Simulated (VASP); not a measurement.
# C in VASP: single point with PBE

Aim: the single point of C with PBE.

Everything below comes from runs of VASP 6.6.1. Logs are shortened: lines on timing, memory, paths and dates and some standing lists are left out, and cuts for length are marked.

### 1 The cell of the first run

The cell holds a slab with vacuum, 12 atoms: a = 2.526 Å, b = 3.572 Å, c = 27.969 Å, α = 90.00°, β = 90.00°, γ = 90.00°.

### 2 Single point, PBE

Contents of INCAR:

```
SYSTEM = C
  PREC = Accurate
  ENCUT = 520
  EDIFF = 1E-6
  ISMEAR = 0
  SIGMA = 0.03
  LREAL = .False.
  LASPH = .True.
  NELM = 120
  ALGO = Normal
  ISIF = 2
  LWAVE = .False.
  LCHARG = .False.
  LDIPOL = .True.
  IDIPOL = 3
  DIPOL = 0.5 0.5 0.500
  GGA = PE
  NBANDS = 36
  GGA_COMPAT = .False.
  NELMDL = -8
```

Contents of KPOINTS:

```
regular mesh
0
Gamma
  10 8 1
  0 0 0
```

Contents of POSCAR:

```
C
1.0
    2.5255209498      0.0000000000      0.0000000000
    0.0000000000      3.5716260375      0.0000000000
    0.0000000000      0.0000000000     27.9685226984
C
12
Direct
    0.0000000000      0.0302336060      0.3932992857
    0.5000000000      0.2197663940      0.3932992857
    0.5000000000      0.5096007779      0.4310485506
    0.0000000000      0.7403992221      0.4310485506
    0.0000000000      0.0011311298      0.4776488084
    0.5000000000      0.2488688702      0.4776488084
    0.5000000000      0.5011310050      0.5223510417
    0.0000000000      0.7488689950      0.5223510417
    0.0000000000      0.0096007395      0.5689513953
    0.5000000000      0.2403992605      0.5689513953
    0.5000000000      0.5302336586      0.6067007143
    0.0000000000      0.7197663414      0.6067007143
```

Potentials or basis: VASP PAW PBE potentials, release 64 (C).

Started as:

```sh
cat potpaw_PBE.64/C/POTCAR > POTCAR
mpirun -np 1 vasp_std > vasp.out
```

OUTCAR:

```text
SYSTEM = C
   PREC = Accurate
   ENCUT = 520
   EDIFF = 1E-6
   ISMEAR = 0
   LREAL = .False.
   LASPH = .True.
   NELM = 120
   ISIF = 2
   GGA = PE
   NELMDL = -8

 ion  position               nearest neighbor table
   1  0.000  0.030  0.393-   2 1.43   2 1.43   4 1.48
   2  0.500  0.220  0.393-   1 1.43   1 1.43   3 1.48
   3  0.500  0.510  0.431-   2 1.48   4 1.51   4 1.51   6 1.60
   4  0.000  0.740  0.431-   1 1.48   3 1.51   3 1.51   5 1.60
   5  0.000  0.001  0.478-   8 1.54   6 1.54   6 1.54   4 1.60
   6  0.500  0.249  0.478-   7 1.54   5 1.54   5 1.54   3 1.60
   7  0.500  0.501  0.522-   6 1.54   8 1.54   8 1.54  10 1.60
   8  0.000  0.749  0.522-   5 1.54   7 1.54   7 1.54   9 1.60
   9  0.000  0.010  0.569-  12 1.48  10 1.51  10 1.51   8 1.60
  10  0.500  0.240  0.569-  11 1.48   9 1.51   9 1.51   7 1.60
  11  0.500  0.530  0.607-  12 1.43  12 1.43  10 1.48
  12  0.000  0.720  0.607-  11 1.43  11 1.43   9 1.48

  LATTYP: Found a simple orthorhombic cell.
 ALAT       =     2.5255209498
 B/A-ratio  =     1.4142135854
 C/A-ratio  =    11.0743578273

  Lattice vectors:

 A1 = (   2.5255209498,   0.0000000000,   0.0000000000)
 A2 = (   0.0000000000,   3.5716260375,   0.0000000000)
 A3 = (   0.0000000000,   0.0000000000,  27.9685226984)

Analysis of symmetry for initial positions (statically):
=====================================================================
 Subroutine PRICEL returns:
 Original cell was already a primitive cell.

 Routine SETGRP: Setting up the symmetry group for a
 simple orthorhombic supercell.

 Subroutine GETGRP returns: Found  8 space group operations
 (whereof  2 operations were pure point group operations)
 out of a pool of  8 trial point group operations.

The static configuration has the point symmetry C_1h.
 The point group associated with its full space group is D_2h.

Analysis of symmetry for dynamics (positions and initial velocities):
=====================================================================
 Subroutine PRICEL returns:
 Original cell was already a primitive cell.

 Routine SETGRP: Setting up the symmetry group for a
 simple orthorhombic supercell.

 Subroutine GETGRP returns: Found  8 space group operations
 (whereof  2 operations were pure point group operations)
 out of a pool of  8 trial point group operations.

The dynamic configuration has the point symmetry C_1h.
 The point group associated with its full space group is D_2h.

 Subroutine INISYM returns: Found  8 space group operations
 (whereof  2 operations are pure point group operations),
 and found     1 'primitive' translations

----------------------------------------------------------------------------------------

                                     Primitive cell

  volume of cell :     252.2821

  direct lattice vectors                    reciprocal lattice vectors
     2.525520950  0.000000000  0.000000000     0.395957911  0.000000000  0.000000000
     0.000000000  3.571626038  0.000000000     0.000000000  0.279984520  0.000000000
     0.000000000  0.000000000 27.968522698     0.000000000  0.000000000  0.035754481

  length of vectors
     2.525520950  3.571626038 27.968522698     0.395957911  0.279984520  0.035754481

  position of ions in fractional coordinates (direct lattice)
     0.000000000  0.030233606  0.393299286
     0.500000000  0.219766394  0.393299286
     0.500000000  0.509600778  0.431048551
     0.000000000  0.740399222  0.431048551
     0.000000000  0.001131130  0.477648808
     0.500000000  0.248868870  0.477648808
     0.500000000  0.501131005  0.522351042
     0.000000000  0.748868995  0.522351042
     0.000000000  0.009600740  0.568951395
     0.500000000  0.240399260  0.568951395
     0.500000000  0.530233659  0.606700714
     0.000000000  0.719766341  0.606700714

  ion indices of the primitive-cell ions
   primitive index   ion index
                 1           1
                 2           2
                 3           3
                 4           4
                 5           5
                 6           6
                 7           7
                 8           8
                 9           9
                10          10
                11          11
                12          12

----------------------------------------------------------------------------------------

 KPOINTS: regular mesh

Automatic generation of k-mesh.
 Grid dimensions read from file:
 generate k-points for:   10    8    1

 Generating k-lattice:

  Cartesian coordinates                     Fractional coordinates (reciprocal lattice)
     0.039595791  0.000000000  0.000000000     0.100000000  0.000000000  0.000000000
     0.000000000  0.034998065  0.000000000     0.000000000  0.125000000  0.000000000
     0.000000000  0.000000000  0.035754481     0.000000000  0.000000000  1.000000000

  Length of vectors
     0.039595791  0.034998065  0.035754481

  Shift w.r.t. Gamma in fractional coordinates (k-lattice)
     0.000000000  0.000000000  0.000000000

 Subroutine IBZKPT returns following result:
 ===========================================

 Found     30 irreducible k-points:

 Following reciprocal coordinates:
            Coordinates               Weight
  0.000000  0.000000  0.000000      1.000000
  0.100000  0.000000  0.000000      2.000000
  0.200000  0.000000  0.000000      2.000000
  0.300000  0.000000  0.000000      2.000000
  0.400000  0.000000  0.000000      2.000000
  0.500000  0.000000  0.000000      1.000000
[... 16 lines left out ...]
  0.400000  0.375000  0.000000      4.000000
  0.500000  0.375000  0.000000      2.000000
 [... further k-points ...]
   k-points           NKPTS =     30   k-points in BZ     NKDIM =     30   number of bands    NBANDS=     36
   number of dos      NEDOS =    301   number of ions     NIONS =     12
   total plane-waves  NPLWV = 117600
   dimension x,y,z NGX =    20 NGY =   28 NGZ =  210
   dimension x,y,z NGXF=    40 NGYF=   56 NGZF=  420
   ions per type =              12
   NGX,Y,Z   is equivalent  to a cutoff of  13.17, 13.03, 12.48 a.u.
   NGXF,Y,Z  is equivalent  to a cutoff of  26.33, 26.07, 24.96 a.u.
 SYSTEM =  C
   PREC   = accura    normal or accurate (medium, high low for compatibility)
   ISTART =      0    job   : 0-new  1-cont  2-samecut
   ICHARG =      2    charge: 1-file 2-atom 10-const
   ISPIN  =      1    spin polarized calculation?
   LNONCOLLINEAR =      F non collinear calculations
   LSORBIT =      F    spin-orbit coupling
   LASPH  =      T    aspherical Exc in radial PAW
   ENCUT  =  520.0 eV  38.22 Ry    6.18 a.u.   4.70  6.64 52.00*2*pi/ulx,y,z
   NELM   =    120;   NELMIN=  2; NELMDL= -8     # of ELM steps
   EDIFF  = 0.1E-05   stopping-criterion for ELM
   LREAL  =      F    real-space projection
   EDIFFG = 0.1E-04   stopping-criterion for IOM
   NSW    =      0    number of steps for IOM
   IBRION =     -1    ionic relax: 0-MD 1-quasi-New 2-CG
   NFREE  =      0    steps in history (QN), initial steepest desc. (CG)
   ISIF   =      2    stress and relaxation
   ISYM   =      2    0-nonsym 1-usesym 2-fastsym
   POTIM  = 0.5000    time-step for ionic-motion
   TEBEG  =    0.0;   TEEND  =   0.0 temperature during run
   PSTRESS=    0.0 pullay stress
   NELECT =      48.0000    total number of electrons
   NUPDOWN=      -1.0000    fix difference up-down
   EMIN   =  10.00;   EMAX   =-10.00  energy-range for DOS
   EFERMI =   0.00;   METHOD = LEGACY
   ISMEAR =     0;   SIGMA  =   0.03  broadening in eV -4-tet -1-fermi 0-gaus
   EFERMI_NEDOS =   21; number of points for ismear=-14 and -15
   IALGO  =     38    algorithm
   IMIX   =      4    mixing-type and parameters
     AMIX     =   0.40;   BMIX     =  1.00
     AMIX_MAG =   1.60;   BMIX_MAG =  1.00
  volume/ion in A,a.u.               =      21.02       141.87
  Fermi-wavevector in a.u.,A,eV,Ry     =   0.941585  1.779339 12.062697  0.886583
  Thomas-Fermi vector in A             =   2.069111
   LORBIT       =      0    0 simple, 1 ext, 2 COOP (PROOUT), +10 PAW based schemes
   GGA     = PE    functional components
   LHFCALC =     F    Hartree Fock is set to
   AEXX    =    0.0000 exact exchange contribution
   IVDW    =     0    specifies the selected vdW correction
   LEPSILON=     F    determine dielectric tensor
   LRPA    =     F    only Hartree local field effects (RPA)
 non-spin polarized calculation
 Gauss-broadening in eV      SIGMA  =   0.03
  energy-cutoff  :      520.00
  volume of cell :      252.28
 maximum number of plane-waves:      6849
 NGX is ok and might be reduce to    20

 number of electron      48.0000004 magnetization

 dipolmoment           0.000000      0.000000      0.000045 electrons x Angstroem

 Free energy of the ion-electron system (eV)
  ---------------------------------------------------
  ext. energy  EPLUGINS =         0.00000000
  ---------------------------------------------------
  free energy    TOTEN  =      -103.32486050 eV

  energy without entropy =     -103.32350158  energy(sigma->0) =     -103.32418104

 E-fermi :  -1.2244     XC(G=0):  -4.2241

 val. band max:       -1.2341314289   @ k =   0.5000   0.3750   0.0000
 cond. band min:      -1.2111029515   @ k =   0.0000   0.1250   0.0000
 fundamental gap:      0.0230284773
 Fermi energy:        -1.2244203894

 k-point     1 :       0.0000    0.0000    0.0000
  band No.  band energies     occupation
      1     -23.0229      2.00000
      2     -21.9121      2.00000
      3     -19.7369      2.00000
      4     -16.6822      2.00000
      5     -14.7968      2.00000
      6     -14.6038      2.00000
[... 28 lines left out ...]
     35       5.4637      0.00000
     36       5.5815      0.00000
[... 866 lines left out ...]
      6     -14.7758      2.00000
[... 28 lines left out ...]
     35       8.8648      0.00000
     36       8.8648      0.00000

 [... further k-points ...]

------------------------ aborting loop because EDIFF is reached ----------------------------------------

 vacuum level on the upper side and lower side of the slab       (xc-potential included)        -0.073        -0.074

  FORCE on cell =-STRESS in cart. coord.  units (eV):
  Direction    XX          YY          ZZ          XY          YZ          ZX
  --------------------------------------------------------------------------------------
  -------------------------------------------------------------------------------------
  Total       -3.1122210     16.2249468      0.2319925      0.0000000      0.0000000      0.0000000
  in kB      -19.7648957    103.0403629      1.4733232      0.0000000      0.0000000      0.0000000
  external PRESSURE =      28.2495968 kB  Pullay stress =       0.0000000 kB

 VOLUME and BASIS-vectors are now :
 -----------------------------------------------------------------------------
  energy-cutoff  :      520.00
  volume of cell :      252.28
      direct lattice vectors                 reciprocal lattice vectors
     2.525520950  0.000000000  0.000000000     0.395957911  0.000000000  0.000000000
     0.000000000  3.571626038  0.000000000     0.000000000  0.279984520  0.000000000
     0.000000000  0.000000000 27.968522698     0.000000000  0.000000000  0.035754481

 POSITION                                       TOTAL-FORCE (eV/Angst)
 -----------------------------------------------------------------------------------
      0.00000      0.10798     11.00000        -0.000000     -0.011542     -0.032807
      1.26276      0.78492     11.00000         0.000000      0.011542     -0.032807
      1.26276      1.82010     12.05579        -0.000000      0.006044      0.013943
      0.00000      2.64443     12.05579        -0.000000     -0.006044      0.013943
      0.00000      0.00404     13.35913         0.000000     -0.006883     -0.010944
      1.26276      0.88887     13.35913        -0.000000      0.006883     -0.010944
      1.26276      1.78985     14.60939        -0.000000     -0.006883      0.010944
      0.00000      2.67468     14.60939        -0.000000      0.006883      0.010944
      0.00000      0.03429     15.91273         0.000000      0.006044     -0.013943
      1.26276      0.85862     15.91273         0.000000     -0.006044     -0.013943
      1.26276      1.89380     16.96852        -0.000000     -0.011542      0.032807
      0.00000      2.57074     16.96852         0.000000      0.011542      0.032807
 -----------------------------------------------------------------------------------
    total drift:                                0.000000     -0.000024      0.008655

  FREE ENERGIE OF THE ION-ELECTRON SYSTEM (eV)
  ---------------------------------------------------
  free  energy   TOTEN  =      -103.3248605010 eV

  energy  without entropy=     -103.3235015796  energy(sigma->0) =     -103.32418104

 vacuum level on the upper side and lower side of the slab         4.069         4.068
```

Run time: 7.7 min. Hardware: 1 thread of Intel Xeon 8481C, shared host; peak memory 0.42 GiB.

Results:

```yaml
Free_energy: -103.3249 eV
Largest_force: 0.035 eV/Å
Band_gap_on_the_k_mesh: zero (bands 24 and 25 overlap by 0.40 eV)
```

Forces on the atoms (eV/Å):
```
C    0.000 -0.012 -0.033
C    0.000  0.012 -0.033
C    0.000  0.006  0.014
C    0.000 -0.006  0.014
C    0.000 -0.007 -0.011
C    0.000  0.007 -0.011
C    0.000 -0.007  0.011
C    0.000  0.007  0.011
C    0.000  0.006 -0.014
C    0.000 -0.006 -0.014
C    0.000 -0.012  0.033
C    0.000  0.012  0.033
```

Levels at points of the mesh, in eV from the Fermi level:
```tsv
k point	band 21	band 22	band 23	band 24	band 25	band 26	band 27	band 28
(0.00, 0.00, 0.00)	-2.34	-1.41	-1.14	0.23	2.19	3.44	4.43	4.75
(0.50, 0.00, 0.00)	-4.87	-4.87	-0.76	-0.76	-0.16	-0.16	4.82	4.82
(0.00, 0.50, 0.00)	-3.51	-3.51	-0.48	-0.48	0.88	0.88	5.43	5.43
(0.50, 0.50, 0.00)	-4.27	-4.27	0.09	0.09	0.68	0.68	7.16	7.16
```

The gap in the log of VASP goes by the Fermi energy; the results here count the filled bands.